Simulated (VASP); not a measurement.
Here is a VASP 6.6.1 calculation.

INCAR

```
ALGO = Normal
EDIFF = 1E-8
ENCUT = 400
GGA = PS
GGA_COMPAT = False
ISIF = 2
ISMEAR = -1
LASPH = True
LCHARG = False
LEFG = True
LREAL = False
LWAVE = False
NBANDS = 12
NELM = 120
PREC = Accurate
SIGMA = 0.05
```

KPOINTS

```
k-points
0
Gamma
  15 15 15
```

The input POSCAR:

```
Ta
1.0
   -1.6512800000      1.6512800000      1.6347672000
    1.6512800000     -1.6512800000      1.6347672000
    1.6512800000      1.6512800000     -1.6347672000
Ta
1
Direct
    0.0000000000      0.0000000000      0.0000000000
```

Potentials or basis: VASP PAW PBE potentials, release 64 (Ta_pv).

Launch:

```sh
$ cat potpaw_PBE.64/Ta_pv/POTCAR > POTCAR
$ mpirun -np 1 vasp_std > vasp.out
```

Problem. What does it give for the pressure?

Solution. -2.0 GPa.

Problem. Predict the band gap on the k mesh.

Solution. Zero (an odd number of electrons rules out a gap without spin polarisation).

Stress tensor (GPa, compression positive):
```
-2.35  0.00  0.00
 0.00 -2.35  0.00
 0.00  0.00 -1.18
```

Caveat: the cell differs from its parent crystal (zz strain of -1 %); without QUAD_EFG the Cq values of the log hold for a quadrupole moment of 1 mb, not for the nuclei; the PAW data sets were made with another functional, which shifts forces and pressure a little; spin-orbit coupling is left out, which moves the levels of the heavy elements.

The VASP run behind this took 28 s of wall time on one MPI rank of Intel Xeon 8481C. The host was shared with other jobs.
